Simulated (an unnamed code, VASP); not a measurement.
## B: VASP beside the unnamed code

```
CELL_PARAMETERS angstrom
1.77567 0.00000 0.00000
-0.88783 1.53777 0.00000
0.00000 0.00000 7.44452
ATOMIC_POSITIONS crystal
B 0.33333 0.66667 0.25000
B 0.66667 0.33333 0.75000
```

Alike in both runs: task single point; functional PBEsol; k mesh 23 × 23 × 5; occupations fermi-dirac, width 0.1 eV; no spin polarisation.

```csv
,VASP,unnamed code
version,VASP 6.6.1,unnamed code
potentials or method,"VASP PAW PBE potentials, release 64 (B)","plane waves (420 eV) with PAW, scalar-relativistic"
plane-wave cutoff (eV),500,420
valence electrons in the cell,6,6
```

|  | VASP | unnamed code | unnamed code less VASP |
| --- | --- | --- | --- |
| pressure (GPa) | -18.1 | -18.2 | -0.10 |
| traceless stress, the component that is largest in VASP (GPa) | 16.87 | 17.03 | +0.158 |

VASP's potentials were made for PBE, not for PBEsol, and the unnamed code warns of the same on its side.
